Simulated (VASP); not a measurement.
Input of a VASP 6.6.1 run:

The input INCAR:

```
SYSTEM = Zr2CO2
PREC = Accurate
ENCUT = 520
EDIFF = 1E-6
ISMEAR = 0
SIGMA = 0.04
LREAL = .FALSE.
LASPH = .TRUE.
NELM = 120
ALGO = Normal
ISIF = 2
LWAVE = .FALSE.
LCHARG = .FALSE.
LDIPOL = .TRUE.
IDIPOL = 3
DIPOL = 0.5 0.5 0.616
GGA = PS
IVDW = 12
NBANDS = 28
GGA_COMPAT = .FALSE.
NELMDL = -8
```

KPOINTS

```
Automatic mesh
0
G
  12 12 1
  0 0 0
```

POSCAR

```
Zr2CO2
1.0
    3.2230660564      0.0000000000      0.0000000000
   -1.6115330282      2.7912570829      0.0000000000
    0.0000000000      0.0000000000     26.0000000000
O Zr C
2 2 1
Direct
    0.0000000000      0.0000000000      0.5270390868
    0.3333333333      0.6666666667      0.7060691149
    0.3333333333      0.6666666667      0.5629344661
    0.0000000000      0.0000000000      0.6698911154
    0.6666666667      0.3333333333      0.6163902463
```

Potentials or basis: VASP PAW PBE potentials, release 64 (O, Zr_sv, C).

Run with:

```console
$ cat potpaw_PBE.64/O/POTCAR potpaw_PBE.64/Zr_sv/POTCAR potpaw_PBE.64/C/POTCAR > POTCAR
$ mpirun -np 1 vasp_std > vasp.out
```

**Question.** Predict the dispersion energy per atom.

**Answer.** -0.189 eV.

**Question.** Estimate the band gap on the k mesh.

**Answer.** 0.80 eV, indirect (least direct gap 1.77 eV).

**Question.** Predict the largest force.

**Answer.** 0.147 eV/Å.

Forces on the atoms (eV/Å):
```
O    0.000  0.000 -0.147
O    0.000  0.000  0.038
Zr   0.000  0.000  0.054
Zr   0.000  0.000  0.033
C    0.000  0.000  0.022
```

Caveat: the PAW data sets were made with another functional, which shifts forces and pressure a little.

Cost: the PBEsol+D3(BJ) single point behind this (5 atoms in its input) took 6.6 min (wall time) on one MPI rank of Intel Xeon 8259CL. The host was shared with other jobs.
